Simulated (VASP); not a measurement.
Runs of VASP 6.6.1 on Sr3La. The structure is that of space group Fm-3m (No. 225), or close to it. The cells are those of the table. 

| cell | gap on the mesh (eV) | pressure (GPa) |
| --- | --- | --- |
| a = 6.571 Å, angles 60.0°, 4 atoms | none | -2.4 |
| a = 6.507 Å, angles 60.0°, 4 atoms | none | (b) |
| a = 6.442 Å, angles 60.0°, 4 atoms | none | -1.5 |
| a = 6.634 Å, angles 60.0°, 4 atoms | none | (a) |
| a = 6.376 Å, angles 60.0°, 4 atoms | none | -1.0 |

Alike in all rows: task single point; level LDA; potentials or basis VASP PAW LDA potentials, release 64 (Sr_sv, La); no spin polarisation; k mesh 5 × 5 × 5; cutoff (eV) 500; smearing methfessel-paxton 0.2 eV.

Estimate the missing entries.

(a) -2.7; (b) -1.8.

Caveats: spin-orbit coupling is left out, which moves the levels of the heavy elements; the highest band is partly filled, so the run has too few bands (at least some runs).

A k mesh can miss the band edges, and the runs leave out spin-orbit coupling on La, Sr.

A gap of «none» marks levels without a gap at the run's occupations.

Cost: 5 timed runs behind this (LDA single point; inputs of 4 atoms) took 58 to 95 s of wall time each (median 64 s), on one MPI rank of Intel Xeon (Emerald Rapids) or Intel Xeon 8481C. Launch command: `mpirun -np 1 vasp_std > vasp.out`. The hosts were shared, so the times are rough.
